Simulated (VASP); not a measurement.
# BaTiO3 (Amm2) in VASP: single point with PBE

Aim: the single point of BaTiO3 with PBE.

Everything below comes from runs of VASP 6.6.1. Logs are shortened: lines on timing, memory, paths and dates and some standing lists are left out, and cuts for length are marked.

## 1. The cell of the first run

The structure is orthorhombic, space group Amm2 (No. 38). The conventional cell has a = 3.956 Å, b = 5.938 Å, c = 6.043 Å, α = 90.00°, β = 90.00°, γ = 90.00°. Within 3.7 Å of Ba (site symmetry mm2) lie 12 O at 2.79 to 3.26 Å and 8 Ti at 3.53 to 3.69 Å. Within 2.5 Å of Ti (site symmetry mm2) lie 6 O at 1.82 to 2.43 Å. O (site symmetry mm2) has 2 Ti at 2.01 Å and 3 Ba at 2.79 to 2.98 Å and 8 O at 2.85 to 2.95 Å within 3.0 Å. Within 2.5 Å of O (site symmetry m) lie 2 Ti at 1.82 to 2.43 Å.

## 2. Single point, PBE (14.20 Å³/atom)

The input, INCAR:

```
  ALGO = Normal
  EDIFF = 1E-6
  ENCUT = 520
  GGA = PE
  ISIF = 2
  ISMEAR = 0
  LASPH = True
  LCHARG = False
  LREAL = False
  LWAVE = False
  NBANDS = 28
  NELM = 80
  PREC = Accurate
  SIGMA = 0.02
```

The input, KPOINTS:

```
k-points
0
Gamma
  8 8 8
```

The input, POSCAR:

```
BaTiO3
1.0
    3.9560085771      0.0000000000      0.0000000000
    0.0000000000      2.9690316459      3.0216205736
    0.0000000000     -2.9690316459      3.0216205736
Ba Ti O
1 1 3
Direct
    0.0000000000      0.0199470634      0.0199470634
    0.5000000000      0.5363151059      0.5363151059
    0.0000000000      0.4808661172      0.4808661172
    0.5000000000      0.4937176266      0.9653740869
    0.5000000000      0.9653740869      0.4937176266
```

Potentials or basis: VASP PAW PBE potentials, release 64 (Ba_sv, Ti_sv, O).

The run is started by

```bash
$ cat potpaw_PBE.64/Ba_sv/POTCAR potpaw_PBE.64/Ti_sv/POTCAR potpaw_PBE.64/O/POTCAR > POTCAR
$ mpirun -np 1 vasp_std > vasp.out
```

OUTCAR:

```text
EDIFF = 1E-6
   ENCUT = 520
   GGA = PE
   ISIF = 2
   ISMEAR = 0
   LASPH = True
   LREAL = False
   NELM = 80
   PREC = Accurate

 ion  position               nearest neighbor table
   1  0.000  0.020  0.020-   3 2.79   4 2.82   5 2.82   4 2.82   5 2.82   3 2.98   3 2.98   5 2.99
                             4 2.99   5 2.99   4 2.99   3 3.26   2 3.53   2 3.53   2 3.57   2 3.57
   2  0.500  0.536  0.536-   4 1.82   5 1.82   3 2.01   3 2.01   5 2.43   4 2.43   1 3.53   1 3.53
                             1 3.57   1 3.57   1 3.57   1 3.57   1 3.69   1 3.69
   3  0.000  0.481  0.481-   2 2.01   2 2.01   1 2.79   1 2.98   1 2.98   1 3.26
   4  0.500  0.494  0.965-   2 1.82   2 2.43   1 2.82   1 2.82   1 2.99   1 2.99
   5  0.500  0.965  0.494-   2 1.82   2 2.43   1 2.82   1 2.82   1 2.99   1 2.99

  LATTYP: Found a base centered orthorhombic cell.
 ALAT       =     5.9380632918
 B/A-ratio  =     1.0177124847
 C/A-ratio  =     0.6662119251

  Lattice vectors:

 A1 = (   0.0000000000,   2.9690316459,  -3.0216205736)
 A2 = (   0.0000000000,   2.9690316459,   3.0216205736)
 A3 = (   3.9560085771,   0.0000000000,   0.0000000000)

Analysis of symmetry for initial positions (statically):
=====================================================================
 Subroutine PRICEL returns:
 Original cell was already a primitive cell.

 Routine SETGRP: Setting up the symmetry group for a
 base centered orthorhombic supercell.

 Subroutine GETGRP returns: Found  4 space group operations
 (whereof  4 operations were pure point group operations)
 out of a pool of  8 trial point group operations.

The static configuration has the point symmetry C_2v.

Analysis of symmetry for dynamics (positions and initial velocities):
=====================================================================
 Subroutine PRICEL returns:
 Original cell was already a primitive cell.

 Routine SETGRP: Setting up the symmetry group for a
 base centered orthorhombic supercell.

 Subroutine GETGRP returns: Found  4 space group operations
 (whereof  4 operations were pure point group operations)
 out of a pool of  8 trial point group operations.

The dynamic configuration has the point symmetry C_2v.

 Subroutine INISYM returns: Found  4 space group operations
 (whereof  4 operations are pure point group operations),
 and found     1 'primitive' translations

----------------------------------------------------------------------------------------

                                     Primitive cell

  volume of cell :      70.9810

  direct lattice vectors                    reciprocal lattice vectors
     3.956008577  0.000000000  0.000000000     0.252780038  0.000000000  0.000000000
     0.000000000  2.969031646  3.021620574     0.000000000  0.168405076  0.165474118
     0.000000000 -2.969031646  3.021620574     0.000000000 -0.168405076  0.165474118

  length of vectors
     3.956008577  4.236194024  4.236194024     0.252780038  0.236097339  0.236097339

  position of ions in fractional coordinates (direct lattice)
     0.000000000  0.019947063  0.019947063
     0.500000000  0.536315106  0.536315106
     0.000000000  0.480866117  0.480866117
     0.500000000  0.493717627  0.965374087
     0.500000000  0.965374087  0.493717627

  ion indices of the primitive-cell ions
   primitive index   ion index
                 1           1
                 2           2
                 3           3
                 4           4
                 5           5

----------------------------------------------------------------------------------------

 KPOINTS: k-points

Automatic generation of k-mesh.
 Grid dimensions read from file:
 generate k-points for:    8    8    8

 Generating k-lattice:

  Cartesian coordinates                     Fractional coordinates (reciprocal lattice)
     0.031597505  0.000000000  0.000000000     0.125000000  0.000000000  0.000000000
     0.000000000  0.021050635  0.020684265     0.000000000  0.125000000  0.000000000
     0.000000000 -0.021050635  0.020684265     0.000000000  0.000000000  0.125000000

  Length of vectors
     0.031597505  0.029512167  0.029512167

  Shift w.r.t. Gamma in fractional coordinates (k-lattice)
     0.000000000  0.000000000  0.000000000

 Subroutine IBZKPT returns following result:
 ===========================================

 Found    105 irreducible k-points:

 Following reciprocal coordinates:
            Coordinates               Weight
  0.000000  0.000000  0.000000      1.000000
  0.125000  0.000000  0.000000      2.000000
  0.250000  0.000000  0.000000      2.000000
  0.375000  0.000000  0.000000      2.000000
  0.500000  0.000000  0.000000      1.000000
  0.000000  0.125000  0.000000      4.000000
[... 16 lines left out ...]
  0.250000  0.500000  0.000000      4.000000
  0.375000  0.500000  0.000000      4.000000
 [... further k-points ...]
   k-points           NKPTS =    105   k-points in BZ     NKDIM =    105   number of bands    NBANDS=     28
   number of dos      NEDOS =    301   number of ions     NIONS =      5
   total plane-waves  NPLWV =  30720
   dimension x,y,z NGX =    30 NGY =   32 NGZ =   32
   dimension x,y,z NGXF=    60 NGYF=   64 NGZF=   64
   ions per type =               1   1   3
   NGX,Y,Z   is equivalent  to a cutoff of  12.61, 12.56, 12.56 a.u.
   NGXF,Y,Z  is equivalent  to a cutoff of  25.21, 25.12, 25.12 a.u.
 SYSTEM =  unknown system
   PREC   = accura    normal or accurate (medium, high low for compatibility)
   ISTART =      0    job   : 0-new  1-cont  2-samecut
   ICHARG =      2    charge: 1-file 2-atom 10-const
   ISPIN  =      1    spin polarized calculation?
   LNONCOLLINEAR =      F non collinear calculations
   LSORBIT =      F    spin-orbit coupling
   LASPH  =      T    aspherical Exc in radial PAW
   ENCUT  =  520.0 eV  38.22 Ry    6.18 a.u.   7.36  7.88  7.88*2*pi/ulx,y,z
   NELM   =     80;   NELMIN=  2; NELMDL= -5     # of ELM steps
   EDIFF  = 0.1E-05   stopping-criterion for ELM
   LREAL  =      F    real-space projection
   EDIFFG = 0.1E-04   stopping-criterion for IOM
   NSW    =      0    number of steps for IOM
   IBRION =     -1    ionic relax: 0-MD 1-quasi-New 2-CG
   NFREE  =      0    steps in history (QN), initial steepest desc. (CG)
   ISIF   =      2    stress and relaxation
   ISYM   =      2    0-nonsym 1-usesym 2-fastsym
   POTIM  = 0.5000    time-step for ionic-motion
   TEBEG  =    0.0;   TEEND  =   0.0 temperature during run
   PSTRESS=    0.0 pullay stress
   NELECT =      40.0000    total number of electrons
   NUPDOWN=      -1.0000    fix difference up-down
   EMIN   =  10.00;   EMAX   =-10.00  energy-range for DOS
   EFERMI =   0.00;   METHOD = LEGACY
   ISMEAR =     0;   SIGMA  =   0.02  broadening in eV -4-tet -1-fermi 0-gaus
   EFERMI_NEDOS =   21; number of points for ismear=-14 and -15
   IALGO  =     38    algorithm
   IMIX   =      4    mixing-type and parameters
     AMIX     =   0.40;   BMIX     =  1.00
     AMIX_MAG =   1.60;   BMIX_MAG =  1.00
  volume/ion in A,a.u.               =      14.20        95.80
  Fermi-wavevector in a.u.,A,eV,Ry     =   1.352220  2.555326 24.878255  1.828500
  Thomas-Fermi vector in A             =   2.479577
   LORBIT       =      0    0 simple, 1 ext, 2 COOP (PROOUT), +10 PAW based schemes
   GGA     = PE    functional components
   LHFCALC =     F    Hartree Fock is set to
   AEXX    =    0.0000 exact exchange contribution
   IVDW    =     0    specifies the selected vdW correction
   LEPSILON=     F    determine dielectric tensor
   LRPA    =     F    only Hartree local field effects (RPA)
 non-spin polarized calculation
 Gauss-broadening in eV      SIGMA  =   0.02
  energy-cutoff  :      520.00
  volume of cell :       70.98
 maximum number of plane-waves:      1940
 NGX is ok and might be reduce to    30

 number of electron      39.9999996 magnetization

 Free energy of the ion-electron system (eV)
  ---------------------------------------------------
  ext. energy  EPLUGINS =         0.00000000
  ---------------------------------------------------
  free energy    TOTEN  =       -40.02405222 eV

  energy without entropy =      -40.02405222  energy(sigma->0) =      -40.02405222

 E-fermi :   3.2495     XC(G=0): -10.6751

 val. band max:        3.0751413019   @ k =   0.5000   0.5000   0.5000
 cond. band min:       5.7447138394   @ k =   0.0000   0.0000   0.0000
 fundamental gap:      2.6695725376
 Fermi energy:         3.2494814449

 k-point     1 :       0.0000    0.0000    0.0000
  band No.  band energies     occupation
      1     -53.2191      2.00000
      2     -29.5362      2.00000
      3     -29.5291      2.00000
      4     -29.3951      2.00000
      5     -22.1146      2.00000
      6     -13.5697      2.00000
[... 20 lines left out ...]
     27       8.3878      0.00000
     28       9.2752      0.00000

 k-point     2 :       0.1250    0.0000    0.0000
  band No.  band energies     occupation
      1     -53.2190      2.00000
      2     -29.5359      2.00000
      3     -29.5287      2.00000
      4     -29.4031      2.00000
      5     -22.1006      2.00000
      6     -13.5601      2.00000
[... 20 lines left out ...]
     27       8.6503      0.00000
     28       9.6757      0.00000

 k-point     3 :       0.2500    0.0000    0.0000
  band No.  band energies     occupation
      1     -53.2185      2.00000
      2     -29.5350      2.00000
      3     -29.5280      2.00000
      4     -29.4224      2.00000
      5     -22.0664      2.00000
      6     -13.5726      2.00000
[... 20 lines left out ...]
     27       9.2814      0.00000
     28      10.6287      0.00000

 k-point     4 :       0.3750    0.0000    0.0000
  band No.  band energies     occupation
      1     -53.2181      2.00000
      2     -29.5341      2.00000
      3     -29.5272      2.00000
      4     -29.4417      2.00000
      5     -22.0316      2.00000
      6     -13.6256      2.00000
[... 20 lines left out ...]
     27       9.9332      0.00000
     28      10.8628      0.00000

 k-point     5 :       0.5000    0.0000    0.0000
  band No.  band energies     occupation
      1     -53.2180      2.00000
      2     -29.5337      2.00000
      3     -29.5269      2.00000
      4     -29.4497      2.00000
      5     -22.0171      2.00000
      6     -13.6555      2.00000
[... 20 lines left out ...]
     27      10.3076      0.00000
     28      10.8404      0.00000

 k-point     6 :       0.0000    0.1250    0.0000
  band No.  band energies     occupation
      1     -53.2191      2.00000
      2     -29.5385      2.00000
      3     -29.5304      2.00000
      4     -29.3949      2.00000
      5     -22.1063      2.00000
      6     -13.5706      2.00000
[... 463 lines left out ...]
      5     -22.0575      2.00000
      6     -13.6668      2.00000
[... 20 lines left out ...]
     27      10.0511      0.00000
     28      10.9631      0.00000

 k-point    22 :       0.1250    0.5000    0.0000
  band No.  band energies     occupation
      1     -53.2186      2.00000
      2     -29.5575      2.00000
      3     -29.5309      2.00000
      4     -29.4021      2.00000
      5     -22.0466      2.00000
      6     -13.6043      2.00000
[... 20 lines left out ...]
     27      10.2529      0.00000
     28      11.0963      0.00000

 k-point    23 :       0.2500    0.5000    0.0000
  band No.  band energies     occupation
      1     -53.2181      2.00000
      2     -29.5563      2.00000
      3     -29.5301      2.00000
      4     -29.4212      2.00000
      5     -22.0201      2.00000
      6     -13.4480      2.00000
[... 20 lines left out ...]
     27      10.7341      0.00000
     28      11.1008      0.00000

 k-point    24 :       0.3750    0.5000    0.0000
  band No.  band energies     occupation
      1     -53.2177      2.00000
      2     -29.5552      2.00000
      3     -29.5293      2.00000
      4     -29.4402      2.00000
      5     -21.9932      2.00000
      6     -13.2820      2.00000
[... 20 lines left out ...]
     27      10.7011      0.00000
     28      11.7024      0.00000

 [... further k-points ...]

------------------------ aborting loop because EDIFF is reached ----------------------------------------

  FORCE on cell =-STRESS in cart. coord.  units (eV):
  Direction    XX          YY          ZZ          XY          YZ          ZX
  --------------------------------------------------------------------------------------
  -------------------------------------------------------------------------------------
  Total       -1.1993939     -1.1091895     -1.1370813      0.0000000      0.0000000      0.0000000
  in kB      -27.0726294    -25.0365426    -25.6661136      0.0000000      0.0000000      0.0000000
  external PRESSURE =     -25.9250952 kB  Pullay stress =       0.0000000 kB

 VOLUME and BASIS-vectors are now :
 -----------------------------------------------------------------------------
  energy-cutoff  :      520.00
  volume of cell :       70.98
      direct lattice vectors                 reciprocal lattice vectors
     3.956008577  0.000000000  0.000000000     0.252780038  0.000000000  0.000000000
     0.000000000  2.969031646  3.021620574     0.000000000  0.168405076  0.165474118
     0.000000000 -2.969031646  3.021620574     0.000000000 -0.168405076  0.165474118

 POSITION                                       TOTAL-FORCE (eV/Angst)
 -----------------------------------------------------------------------------------
      0.00000      0.00000      0.12054         0.000000     -0.000000     -0.063417
      1.97800      0.00000      3.24108         0.000000     -0.000000     -0.111267
      0.00000      0.00000      2.90599         0.000000     -0.000000      0.028238
      1.97800     -1.40036      4.40882         0.000000     -0.040863      0.073224
      1.97800      1.40036      4.40882         0.000000      0.040863      0.073224
 -----------------------------------------------------------------------------------
    total drift:                                0.000000     -0.000001     -0.000454

  FREE ENERGIE OF THE ION-ELECTRON SYSTEM (eV)
  ---------------------------------------------------
  free  energy   TOTEN  =       -40.0240522187 eV

  energy  without entropy=      -40.0240522187  energy(sigma->0) =      -40.02405222
```

Wall time 6.5 min (1 thread of Intel Xeon 8259CL, shared host); peak memory 0.33 GiB.

What came out:

* Free energy: -40.0241 eV
* Pressure: -2.6 GPa
* Largest force: 0.111 eV/Å
* Band gap on the k mesh: 2.67 eV (least direct gap 3.35 eV)

Forces in eV/Å, atoms in the order of the input:
```
Ba   0.000  0.000 -0.063
Ti   0.000  0.000 -0.111
O    0.000  0.000  0.028
O    0.000 -0.041  0.073
O    0.000  0.041  0.073
```

Levels at points of the mesh, in eV from the valence-band top:
```tsv
k point	band 16	band 17	band 18	band 19	band 20	band 21	band 22	band 23	band 24	band 25
(0.00, 0.00, 0.00)	-1.48	-1.16	-1.02	-0.83	-0.68	2.67	3.07	3.20	4.41	4.57
(0.50, 0.00, 0.00)	-2.20	-1.58	-1.53	-1.46	-1.29	3.04	3.59	4.07	4.39	5.24
(0.00, 0.50, 0.00)	-1.86	-1.67	-1.57	-1.23	-0.87	2.95	3.73	3.81	4.53	5.78
(0.50, 0.50, 0.00)	-2.47	-1.70	-1.02	-0.92	-0.07	3.72	3.79	4.15	4.42	7.03
(0.00, 0.50, 0.50)	-2.40	-1.52	-1.10	-0.89	-0.49	3.69	3.85	3.93	5.16	6.83
(0.50, 0.50, 0.50)	-2.48	-2.36	-0.44	-0.08	0.00	3.99	4.06	4.37	5.84	6.12
```

Caveat: spin-orbit coupling is left out, which moves the levels of the heavy elements.
